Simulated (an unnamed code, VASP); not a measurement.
**One calculation of TeAs2, two programs**

```
Te As
1.0
    -3.55645    3.55645    2.94052
     3.55645   -3.55645    2.94052
     3.55645    3.55645   -2.94052
Te As
2 4
Direct
  0.75000 0.25000 0.50000
  0.00000 0.00000 0.00000
  0.37500 0.62500 0.25000
  0.37500 0.12500 0.75000
  0.37500 0.62500 0.75000
  0.87500 0.62500 0.25000
```

Alike in both runs: task single point; functional PBEsol; k mesh 6 × 6 × 6; occupations gaussian, width 0.1 eV; no spin polarisation.

|  | VASP | unnamed code |
| --- | --- | --- |
| version | VASP 6.6.1 | unnamed code |
| potentials or method | VASP PAW PBE potentials, release 64 (Te, As) | scalar-relativistic, plane waves, PAW |
| plane-wave cutoff (eV) | 520 | 420 |
| valence electrons in the cell | 32 | 92 |

```csv
,VASP,unnamed code,unnamed code less VASP
gap on the k mesh at the Fermi level (eV),none,none,-
pressure (GPa),-3.9,-4.0,-0.10
"traceless stress, the component that is largest in VASP (GPa)",-0.74,-0.79,-0.049
```

VASP's potentials were made for PBE, not for PBEsol. A gap of «none» marks a metal or a gap that the smearing closes. The functional is the same, so the differences come from potentials, cutoffs and numerics. VASP's potentials hold 32 valence electrons a cell and the unnamed code's 92, so a difference there can come from the potentials and not from the codes.

Spin-orbit coupling is off throughout.

How long it took:

|  | VASP | unnamed code |
| --- | --- | --- |
| wall time | not given | 4.3 s |
| run on | 1 core | 1 thread |
| processor | Intel Xeon 8259CL | AMD EPYC 9R45 (Zen 5) |
| launch command | `mpirun -np 1 vasp_std > vasp.out` | `dft run input.yaml --threads 1 --pin off --max-ram 2560MiB --backend cpu --events-out ev --progress --plain --runs-dir out` |

Each run was timed once on a host shared with other jobs, which can slow it. A run may also have computed things that aren't shown. The unnamed code was a development build. These times show the scale of the cost.
